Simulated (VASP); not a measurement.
Set up this calculation in VASP 6.6.1, as the native input.

```
Task                   : relaxation of cell and atoms
Functional             : PBE
Potentials or basis    : VASP PAW PBE potentials, release 64 (H, Cl)
Cutoff                 : 600 eV
k mesh                 : 6 × 6 × 4
Occupations            : gaussian, width 0.1 eV
Spin                   : no spin polarisation
Dipole correction      : no
Further INCAR settings : ALGO = Normal; EDIFF = 1e-06; IBRION = 2; EDIFFG = -0.04; NSW = 90; ISIF = 3
```

The structure of HCl lies in POSCAR:

```
HCl
1.0
    5.5227176359      0.0000000000      0.0000000000
   -2.7613588179      4.7828137706      0.0000000000
    0.0000000000      0.0000000000      4.4558290017
H Cl
3 3
Direct
    0.5000000000      0.0000000000      0.0000000000
    0.5000000000      0.5000000000      0.0000000000
    0.0000000000      0.5000000000      0.0000000000
    0.0000000000      0.0000000000      0.0000000000
    0.3333333333      0.6666666667      0.5000000000
    0.6666666667      0.3333333333      0.5000000000
```

One way to write it, as run:

INCAR

```
  PREC = Accurate
  ENCUT = 600
  EDIFF = 1E-6
  ISMEAR = 0
  SIGMA = 0.1
  LREAL = F
  LASPH = T
  NELM = 100
  ALGO = Normal
  ISIF = 3
  LWAVE = F
  LCHARG = F
  GGA = PE
  IBRION = 2
  NSW = 90
  EDIFFG = -0.04
```

KPOINTS

```
Automatic mesh
0
Gamma
  6 6 4
```

Potentials or basis: VASP PAW PBE potentials, release 64 (H, Cl).

Run with:

```console
$ cat potpaw_PBE.64/H/POTCAR potpaw_PBE.64/Cl/POTCAR > POTCAR
$ mpirun -np 1 vasp_std > vasp.out
```

Results of the run:

- Relaxed volume: 11.84 Å³/atom
- Relaxed cell: a = 5.410 Å, b = 5.410 Å, c = 2.802 Å, α = 90.00°, β = 90.00°, γ = 120.00°
- Space group after relaxing (to 0.1 Å): P6/mmm (No. 191)
- Pressure after relaxing: 0.3 GPa
- Band gap on the k mesh: zero (bands 12 and 13 overlap by 2.49 eV)

Caveat: the volume moved by over 15 % at a fixed basis, so the end points are rough.

Run time: 5.7 min on 1 thread of Intel(R) Xeon(R) Platinum 8259CL CPU @ 2.50GHz (Skylake/Cascade Lake), on a shared host, peak memory 0.29 GiB.
